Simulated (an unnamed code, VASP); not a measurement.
# Ru in VASP and in the unnamed code

The input INCAR:

```
SYSTEM = Ru
PREC = Accurate
ENCUT = 520
EDIFF = 1E-6
ISMEAR = 0
SIGMA = 0.15
LREAL = .False.
LASPH = .True.
NELM = 60
ALGO = Fast
ISIF = 2
LWAVE = .False.
LCHARG = .False.
GGA = PS
NBANDS = 21
```

File KPOINTS:

```
regular mesh
0
Gamma
  24 24 12
  0 0 0
```

Contents of POSCAR:

```
Ru
1.0
    2.7057993342      0.0000000000      0.0000000000
   -1.3528996671      2.3432909610      0.0000000000
    0.0000000000      0.0000000000      4.1106240000
Ru
2
Direct
    0.3333333333      0.6666666667      0.2500000000
    0.6666666667      0.3333333333      0.7500000000
```

Input for the unnamed code:

```yaml
crystal:
  lattice:
    - [2.7057993342, 0.0, 0.0]
    - [-1.3528996671, 2.343290961, 0.0]
    - [0.0, 0.0, 4.110624]
  atoms:
    - { symbol: Ru, position: [0.3333333333, 0.6666666667, 0.25] }
    - { symbol: Ru, position: [0.6666666667, 0.3333333333, 0.75] }
basis:
  ecutwfc: 420
kpoints:
  mp_grid: { grid: [24, 24, 12] }
hamiltonian:
  xc: pbesol
scf:
  occupations: { method: gaussian, width: 0.15 }
output:
  forces: true
  stress: true
  eigenvalues: true
```

Change from the starting cell: strain +0.000 along x and y, -0.040 along z, atoms carried along.

Alike in both runs: task single point; functional PBEsol; k mesh 24 × 24 × 12; occupations gaussian, width 0.15 eV; no spin polarisation.

|  | VASP | unnamed code |
| --- | --- | --- |
| version | VASP 6.6.1 | unnamed code |
| potentials or method | VASP PAW PBE potentials, release 64 (Ru_pv) | scalar-relativistic, plane waves, PAW |
| plane-wave cutoff (eV) | 520 | 420 |
| valence electrons in the cell | 28 | 32 |

VASP gave:

- gap on the k mesh at the Fermi level (eV): none
- pressure (GPa): 9.3
- traceless stress, the component that is largest in VASP (GPa): 13.45

Q: Estimate the unnamed code's values.

A: gap on the k mesh at the Fermi level (eV): none; pressure (GPa): 9.3; traceless stress, the component that is largest in VASP (GPa): 13.42.

VASP's potentials were made for PBE, not for PBEsol. A gap of «none» marks a metal or a gap that the smearing closes. VASP's potentials hold 28 valence electrons a cell and the unnamed code's 32, so a difference there can come from the potentials and not from the codes.

Run times:

- unnamed code: 6 s of wall time on 1 thread of an Intel Xeon Platinum 8488C (Sapphire Rapids), started by `dft run input.yaml --threads 1 --pin off --max-ram 2560MiB --backend cpu --events-out ev --progress --plain --runs-dir out`.

Each time is that of a single run on a shared host, so it is rough. A run may also have computed things that aren't shown. The unnamed code was a development build. These times show the scale of the cost.
